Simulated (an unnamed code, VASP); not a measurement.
# Two plane-wave programs on SnO

```xyz
4
Lattice="3.7926 0.0000 0.0000 0.0000 3.7926 0.0000 0.0000 0.0000 4.7584" Properties=species:S:1:pos:R:3 pbc="T T T"
Sn    0.0000    1.8963    1.1469
Sn    1.8963    0.0000    3.6115
O     1.8963    1.8963    0.0000
O     0.0000    0.0000    0.0000
```

Alike in both runs: task single point; functional PBE; k mesh 6 × 6 × 6; occupations fermi-dirac, width 0.02 eV; no spin polarisation.

```csv
,VASP,unnamed code
version,VASP 6.6.1,unnamed code
potentials or method,"VASP PAW PBE potentials, release 64 (Sn_d, O)","plane waves, PAW"
plane-wave cutoff (eV),520,420
valence electrons in the cell,40,40
```

|  | VASP | unnamed code | unnamed code less VASP |
| --- | --- | --- | --- |
| pressure (GPa) | 5.6 | 5.4 | -0.27 |
| traceless stress, the component that is largest in VASP (GPa) | -0.60 | -0.62 | -0.017 |
| rms of the force components (eV/Å) | 0.238 | 0.202 | -0.0356 |

Atom by atom the forces differ by 0.036 eV/Å (rms over components).

Run times:

- unnamed code: 2.7 s of wall time on 2 threads of an AMD EPYC 7R13 (Zen 3), started by `dft run input.yaml --threads 2 --pin off --max-ram 29491MiB --backend cpu --events-out ev --progress --plain --runs-dir out`.

Each run was timed once on a shared host, so it is rough. A time includes anything else that the run computed. The unnamed code was a development build. These times show the scale of the cost.
